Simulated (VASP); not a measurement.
# TiTe2 (P-3m1) in VASP: notebook

Runs on TiTe2. Level: PBE. Tasks: single point, relaxation of cell and atoms.

All numbers are computed with VASP 6.6.1; they aren't measurements. Logs are shortened: lines on timing, memory, paths and dates and some standing lists are left out, and cuts for length are marked.

## Step 1: The cell of the first run

The structure is trigonal, space group P-3m1 (No. 164). The conventional cell has a = 3.457 Å, b = 3.457 Å, c = 5.982 Å, α = 90.00°, β = 90.00°, γ = 120.00°. Within 3.5 Å of Ti (site symmetry -3m) lie 6 Te at 2.65 Å and 6 Ti at 3.46 Å. Within 3.5 Å of Te (site symmetry 3m) lie 3 Ti at 2.65 Å and 9 Te at 3.20 to 3.46 Å.

## Step 2: Single point, PBE

Input file INCAR:

```
PREC = Accurate ; ENCUT = 500
EDIFF = 1E-6 ; ISMEAR = -1
SIGMA = 0.05 ; LREAL = False
LASPH = True ; NELM = 120
ALGO = Normal ; ISIF = 2
LWAVE = False ; LCHARG = False
GGA = PE ; NBANDS = 19
GGA_COMPAT = False
```

Input file KPOINTS:

```
regular mesh
0
Gamma
  8 8 4
```

Input file POSCAR:

```
TiTe2
1.0
    3.4568749858      0.0000000000      0.0000000000
   -1.7284374929      2.9937415554      0.0000000000
    0.0000000000      0.0000000000      5.9819847231
Ti Te
1 2
Direct
    0.0000000000      0.0000000000      0.0000000000
    0.6666666667      0.3333333333      0.2911321838
    0.3333333333      0.6666666667      0.7088678162
```

Potentials or basis: VASP PAW PBE potentials, release 64 (Ti_sv, Te).

Run with:

```bash
$ cat potpaw_PBE.64/Ti_sv/POTCAR potpaw_PBE.64/Te/POTCAR > POTCAR
$ mpirun -np 1 vasp_std > vasp.out
```

OUTCAR:

```text
PREC = Accurate
   ENCUT = 500
   EDIFF = 1E-6
   ISMEAR = -1
   LREAL = False
   LASPH = True
   NELM = 120
   ISIF = 2
   GGA = PE

 ion  position               nearest neighbor table
   1  0.000  0.000  0.000-   2 2.65   3 2.65   3 2.65   2 2.65   2 2.65   3 2.65
   2  0.667  0.333  0.291-   1 2.65   1 2.65   1 2.65   3 3.20   3 3.20   3 3.20
   3  0.333  0.667  0.709-   1 2.65   1 2.65   1 2.65   2 3.20   2 3.20   2 3.20

  LATTYP: Found a hexagonal cell.
 ALAT       =     3.4568749858
 C/A-ratio  =     1.7304602416

  Lattice vectors:

 A1 = (   3.4568749858,   0.0000000000,   0.0000000000)
 A2 = (  -1.7284374929,   2.9937415554,   0.0000000000)
 A3 = (   0.0000000000,   0.0000000000,   5.9819847231)

Analysis of symmetry for initial positions (statically):
=====================================================================
 Subroutine PRICEL returns:
 Original cell was already a primitive cell.

 Routine SETGRP: Setting up the symmetry group for a
 hexagonal supercell.

 Subroutine GETGRP returns: Found 12 space group operations
 (whereof 12 operations were pure point group operations)
 out of a pool of 24 trial point group operations.

The static configuration has the point symmetry D_3d.

Analysis of symmetry for dynamics (positions and initial velocities):
=====================================================================
 Subroutine PRICEL returns:
 Original cell was already a primitive cell.

 Routine SETGRP: Setting up the symmetry group for a
 hexagonal supercell.

 Subroutine GETGRP returns: Found 12 space group operations
 (whereof 12 operations were pure point group operations)
 out of a pool of 24 trial point group operations.

The dynamic configuration has the point symmetry D_3d.

 Subroutine INISYM returns: Found 12 space group operations
 (whereof 12 operations are pure point group operations),
 and found     1 'primitive' translations

----------------------------------------------------------------------------------------

                                     Primitive cell

  volume of cell :      61.9075

  direct lattice vectors                    reciprocal lattice vectors
     3.456874986  0.000000000  0.000000000     0.289278613  0.167015085  0.000000000
    -1.728437493  2.993741555  0.000000000     0.000000000  0.334030170  0.000000000
     0.000000000  0.000000000  5.981984723     0.000000000  0.000000000  0.167168598

  length of vectors
[... 71 lines left out ...]
   ions per type =               1   2
   NGX,Y,Z   is equivalent  to a cutoff of  13.47, 13.47, 13.34 a.u.
   NGXF,Y,Z  is equivalent  to a cutoff of  26.93, 26.93, 26.68 a.u.
 SYSTEM =  unknown system
   PREC   = accura    normal or accurate (medium, high low for compatibility)
   ISTART =      0    job   : 0-new  1-cont  2-samecut
   ICHARG =      2    charge: 1-file 2-atom 10-const
   ISPIN  =      1    spin polarized calculation?
   LNONCOLLINEAR =      F non collinear calculations
   LSORBIT =      F    spin-orbit coupling
   LASPH  =      T    aspherical Exc in radial PAW
   ENCUT  =  500.0 eV  36.75 Ry    6.06 a.u.   6.30  6.30 10.91*2*pi/ulx,y,z
   NELM   =    120;   NELMIN=  2; NELMDL= -5     # of ELM steps
   EDIFF  = 0.1E-05   stopping-criterion for ELM
   LREAL  =      F    real-space projection
[... 7 lines left out ...]
   TEBEG  =    0.0;   TEEND  =   0.0 temperature during run
   PSTRESS=    0.0 pullay stress
   NELECT =      24.0000    total number of electrons
   NUPDOWN=      -1.0000    fix difference up-down
   EMIN   =  10.00;   EMAX   =-10.00  energy-range for DOS
   EFERMI =   0.00;   METHOD = LEGACY
   ISMEAR =    -1;   SIGMA  =   0.05  broadening in eV -4-tet -1-fermi 0-gaus
   EFERMI_NEDOS =   21; number of points for ismear=-14 and -15
   IALGO  =     38    algorithm
   IMIX   =      4    mixing-type and parameters
     AMIX     =   0.40;   BMIX     =  1.00
     AMIX_MAG =   1.60;   BMIX_MAG =  1.00
  volume/ion in A,a.u.               =      20.64       139.26
  Fermi-wavevector in a.u.,A,eV,Ry     =   1.193706  2.255778 19.387414  1.424935
  Thomas-Fermi vector in A             =   2.329714
   LORBIT       =      0    0 simple, 1 ext, 2 COOP (PROOUT), +10 PAW based schemes
   GGA     = PE    functional components
   LHFCALC =     F    Hartree Fock is set to
   AEXX    =    0.0000 exact exchange contribution
   IVDW    =     0    specifies the selected vdW correction
   LEPSILON=     F    determine dielectric tensor
   LRPA    =     F    only Hartree local field effects (RPA)
 non-spin polarized calculation
  energy-cutoff  :      500.00
  volume of cell :       61.91
 maximum number of plane-waves:      1585
 NGX is ok and might be reduce to    28

 number of electron      23.9999998 magnetization

 Free energy of the ion-electron system (eV)
  ---------------------------------------------------
  ext. energy  EPLUGINS =         0.00000000
  ---------------------------------------------------
  free energy    TOTEN  =       -15.29443850 eV

  energy without entropy =      -15.28161559  energy(sigma->0) =      -15.28802705

 E-fermi :  10.4129     XC(G=0): -11.1698

 val. band max:       10.3820808377   @ k =   0.1250   0.0000   0.5000
 cond. band min:      10.4465995576   @ k =   0.2500   0.0000   0.0000
 fundamental gap:      0.0645187199
 Fermi energy:        10.4128596466

 k-point     1 :       0.0000    0.0000    0.0000
  band No.  band energies     occupation
      1     -46.4969      2.00000
      2     -22.8217      2.00000
      3     -22.7766      2.00000
      4     -22.7766      2.00000
      5      -3.9313      2.00000
      6      -1.1889      2.00000
[... 505 lines left out ...]
      6      -0.3025      2.00000
[... 11 lines left out ...]
     18      15.8985      0.00000
     19      17.0728      0.00000

 [... further k-points ...]
[... 5 lines left out ...]
  --------------------------------------------------------------------------------------
  -------------------------------------------------------------------------------------
  Total        7.6775338      7.6775338      7.6781120      0.0000000      0.0000000      0.0000000
  in kB      198.6959624    198.6959624    198.7109257      0.0000000      0.0000000      0.0000000
  external PRESSURE =     198.7009501 kB  Pullay stress =       0.0000000 kB

 VOLUME and BASIS-vectors are now :
 -----------------------------------------------------------------------------
  energy-cutoff  :      500.00
  volume of cell :       61.91
      direct lattice vectors                 reciprocal lattice vectors
     3.456874986  0.000000000  0.000000000     0.289278613  0.167015085  0.000000000
    -1.728437493  2.993741555  0.000000000     0.000000000  0.334030170  0.000000000
     0.000000000  0.000000000  5.981984723     0.000000000  0.000000000  0.167168598

 POSITION                                       TOTAL-FORCE (eV/Angst)
 -----------------------------------------------------------------------------------
      0.00000      0.00000      0.00000         0.000000      0.000000      0.000000
      1.72844      0.99791      1.74155        -0.000000     -0.000000      0.009548
     -0.00000      1.99583      4.24044        -0.000000      0.000000     -0.009548
 -----------------------------------------------------------------------------------
    total drift:                                0.000000     -0.000000      0.000000

  FREE ENERGIE OF THE ION-ELECTRON SYSTEM (eV)
  ---------------------------------------------------
  free  energy   TOTEN  =       -15.2944385013 eV

  energy  without entropy=      -15.2816155892  energy(sigma->0) =      -15.28802705
```

OSZICAR:

```text
N       E                     dE             d eps       ncg     rms          rms(c)
DAV:   1     0.187068393956E+03    0.18707E+03   -0.10892E+04  1330   0.120E+03
DAV:   2     0.379704674518E+00   -0.18669E+03   -0.18125E+03  1383   0.317E+02
DAV:   3    -0.159372883232E+02   -0.16317E+02   -0.15746E+02  2016   0.853E+01
DAV:   4    -0.165219208037E+02   -0.58463E+00   -0.58233E+00  1665   0.150E+01
DAV:   5    -0.165404198994E+02   -0.18499E-01   -0.18489E-01  1942   0.269E+00    0.146E+01
DAV:   6    -0.160672161146E+02    0.47320E+00   -0.13982E+01  1567   0.287E+01    0.812E+00
DAV:   7    -0.154507314619E+02    0.61648E+00   -0.95386E+00  1657   0.201E+01    0.536E+00
DAV:   8    -0.152905161490E+02    0.16022E+00   -0.90690E-01  1585   0.753E+00    0.176E+00
DAV:   9    -0.152953496141E+02   -0.48335E-02   -0.39878E-02  1881   0.129E+00    0.103E+00
DAV:  10    -0.152943990337E+02    0.95058E-03   -0.10482E-02  1535   0.927E-01    0.294E-01
DAV:  11    -0.152944457373E+02   -0.46704E-04   -0.46245E-04  1657   0.169E-01    0.136E-01
DAV:  12    -0.152944390670E+02    0.66702E-05   -0.86592E-05  1666   0.730E-02    0.512E-02
DAV:  13    -0.152944386604E+02    0.40666E-06   -0.14538E-05  1561   0.273E-02    0.176E-02
DAV:  14    -0.152944385013E+02    0.15907E-06   -0.12395E-06   986   0.751E-03
   1 F= -.15294439E+02 E0= -.15288027E+02  d E =-.128229E-01
```

stdout:

```text
POSCAR found type information on POSCAR TiTe
 POSCAR found :  2 types and       3 ions
 scaLAPACK will be used
 LDA part: xc-table for (Slater+PW92), standard interpolation
 POSCAR, INCAR and KPOINTS ok, starting setup
 FFT: planning ... GRIDC
 FFT: planning ... GRID_SOFT
 FFT: planning ... GRID
 WAVECAR not read
 entering main loop
```

Wall time 38 s (1 thread of Intel Xeon (Emerald Rapids), shared host); peak memory 0.2 GiB.

Results:

| Quantity | Value |
| --- | --- |
| Free energy | -15.2944 eV |
| Pressure | 19.9 GPa |
| Largest force | 0.010 eV/Å |
| Band gap on the k mesh | zero (bands 12 and 13 overlap by 1.00 eV) |

Forces in eV/Å, atoms in the order of the input:
```
Ti   0.000  0.000  0.000
Te   0.000  0.000  0.010
Te   0.000  0.000 -0.010
```

Levels at points of the mesh, in eV from the Fermi level:
```csv
k point,band 9,band 10,band 11,band 12,band 13,band 14,band 15,band 16
"(0.00, 0.00, 0.00)",-1.50,-0.08,0.63,0.63,1.54,2.04,2.04,3.32
"(0.50, 0.00, 0.00)",-3.45,-2.92,-1.67,-1.51,-0.21,1.82,2.09,2.87
"(0.00, 0.00, 0.50)",-1.30,-1.30,0.60,0.60,1.10,1.10,1.60,4.49
"(0.50, 0.00, 0.50)",-3.16,-2.47,-0.81,-0.60,0.05,1.82,2.27,2.60
```

Caveat: the cell stands under pressure; spin-orbit coupling is left out, which moves the levels of the heavy elements.

## Step 3: Relaxation of cell and atoms, PBE, target pressure 20 GPa, at which the enthalpy is minimised

This run uses another cell than the first one, of 26.76 Å³/atom.

Input file INCAR:

```
ALGO = Normal
EDIFF = 1E-7
EDIFFG = -0.01
ENCUT = 500
GGA = PE
GGA_COMPAT = F
IBRION = 2
ISIF = 3
ISMEAR = -1
LASPH = T
LCHARG = F
LREAL = F
LWAVE = F
NELM = 120
NELMIN = 4
NSW = 80
PREC = Accurate
PSTRESS = 200.0
SIGMA = 0.05
```

Input file KPOINTS:

```
k-points
0
Gamma
  8 8 4
```

Input file POSCAR:

```
TiTe2
1.0
    3.7770000000      0.0000000000      0.0000000000
   -1.8885000000      3.2709800000      0.0000000000
    0.0000000000      0.0000000000      6.4980000000
Ti Te
1 2
Direct
    0.0000000000      0.0000000000      0.0000000000
    0.6666666667      0.3333333333      0.2628000000
    0.3333333333      0.6666666667      0.7372000000
```

Potentials or basis: VASP PAW PBE potentials, release 64 (Ti_sv, Te).

Run with:

```bash
$ cat potpaw_PBE.64/Ti_sv/POTCAR potpaw_PBE.64/Te/POTCAR > POTCAR
$ mpirun -np 1 vasp_std > vasp.out
```

It took 7.8 min on 1 thread of Intel Xeon (Emerald Rapids), shared host; peak memory 0.23 GiB.

It converged, with:

- Free energy: -15.2894 eV
- Relaxed volume: 20.62 Å³/atom
- Relaxed cell: a = 3.455 Å, b = 3.455 Å, c = 5.982 Å, α = 90.00°, β = 90.00°, γ = 120.00°
- Space group after relaxing (to 0.1 Å): P-3m1 (No. 164)
- Energy change on relaxing (the run minimises the enthalpy): +308.6 meV/atom
- Ionic steps: 11
- Pressure after relaxing: 20.0 GPa
- Largest force after relaxing: 0.003 eV/Å
- Band gap on the k mesh: zero (bands 12 and 13 overlap by 1.00 eV)

Forces in eV/Å, atoms in the order of the input:
```
Ti   0.000  0.000  0.000
Te   0.000  0.000  0.003
Te   0.000  0.000 -0.003
```

Step by step:
| step | energy change (eV) | largest force (eV/Å) | pressure (GPa) | volume (Å³) |
| --- | --- | --- | --- | --- |
| 1 | 0.0000 | 0.0216 | 0.89 | 80.28 |
| 2 | 5.9737 | 7.4496 | 90.14 | 48.61 |
| 3 | 0.6697 | 1.8887 | 17.74 | 67.08 |
| 4 | 0.7720 | 2.0551 | 19.48 | 66.20 |
| 5 | 0.8052 | 2.1076 | 20.03 | 65.93 |
| 6 | 0.8319 | 1.1331 | 20.41 | 63.35 |
| 7 | 1.0157 | 0.1559 | 21.48 | 61.19 |
| 8 | 0.7973 | 0.1692 | 17.26 | 62.97 |
| 9 | 0.9207 | 0.0192 | 19.69 | 61.91 |
| 10 | 0.9231 | 0.0101 | 19.87 | 61.87 |
| 11 | 0.9259 | 0.0035 | 19.99 | 61.85 |

Final structure:
```
Ti Te
1.0
     3.45512    0.00000    0.00000
    -1.72756    2.99223    0.00000
     0.00000    0.00000    5.98216
Ti Te
1 2
Direct
  0.00000 0.00000 0.00000
  0.66667 0.33333 0.29126
  0.33333 0.66667 0.70874
```

Levels at points of the mesh, in eV from the Fermi level:
| k point | band 8 | band 9 | band 10 | band 11 | band 12 | band 13 | band 14 | band 15 | band 16 |
| --- | --- | --- | --- | --- | --- | --- | --- | --- | --- |
| (0.00, 0.00, 0.00) | -1.49 | -1.49 | -0.08 | 0.63 | 0.63 | 1.54 | 2.05 | 2.05 | 3.32 |
| (0.50, 0.00, 0.00) | -4.90 | -3.46 | -2.92 | -1.67 | -1.51 | -0.22 | 1.83 | 2.09 | 2.87 |
| (0.00, 0.00, 0.50) | -3.39 | -1.29 | -1.29 | 0.61 | 0.61 | 1.10 | 1.10 | 1.60 | 4.49 |
| (0.50, 0.00, 0.50) | -6.36 | -3.17 | -2.47 | -0.82 | -0.60 | 0.05 | 1.82 | 2.28 | 2.60 |

Caveat: the cell is relaxed towards a set pressure, so the run minimises the enthalpy, not the energy; the volume moved by over 15 % at a fixed basis, so the end points are rough; spin-orbit coupling is left out, which moves the levels of the heavy elements.

The gap in the log of VASP goes by the Fermi energy; the results here count the filled bands.